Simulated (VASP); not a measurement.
Input of a VASP 6.6.1 run:

Contents of INCAR:

```
  ALGO = Normal
  EDIFF = 1E-6
  ENCUT = 520
  GGA = PS
  ISIF = 2
  ISMEAR = -1
  LASPH = T
  LCHARG = F
  LREAL = F
  LWAVE = F
  NBANDS = 33
  NELM = 60
  PREC = Accurate
  SIGMA = 0.01
```

The input KPOINTS:

```
k-points
0
Gamma
  12 12 6
```

The input POSCAR:

```
Ta4O
1.0
    3.2574970000      0.0000000000      0.0000000000
    0.0000000000      3.2574970000      0.0000000000
    0.0000000000      0.0000000000      7.4093410000
Ta O
4 1
Direct
    0.0000000000      0.0000000000      0.5000000000
    0.5000000000      0.5000000000      0.7831580000
    0.5000000000      0.5000000000      0.2168420000
    0.0000000000      0.0000000000      0.0000000000
    0.5000000000      0.5000000000      0.5000000000
```

Potentials or basis: VASP PAW PBE potentials, release 64 (Ta_pv, O).

Command:

```sh
$ cat potpaw_PBE.64/Ta_pv/POTCAR potpaw_PBE.64/O/POTCAR > POTCAR
$ mpirun -np 1 vasp_std > vasp.out
```

(1) What does it give for the pressure?

(2) Estimate the largest force.

(3) Estimate the band gap on the k mesh.

Results:

(1) -7.9 GPa.

(2) 0.049 eV/Å.

(3) zero (bands 25 and 26 overlap by 0.98 eV).

Caveat: the cell stands under tension; the PAW data sets were made with another functional, which shifts forces and pressure a little; spin-orbit coupling is left out, which moves the levels of the heavy elements.

Time and hardware: the PBEsol single point behind this (5 atoms in its input) took 98 s on one MPI rank of AMD EPYC 9R45 (Zen 5). The host was shared with other jobs, which can slow a run.
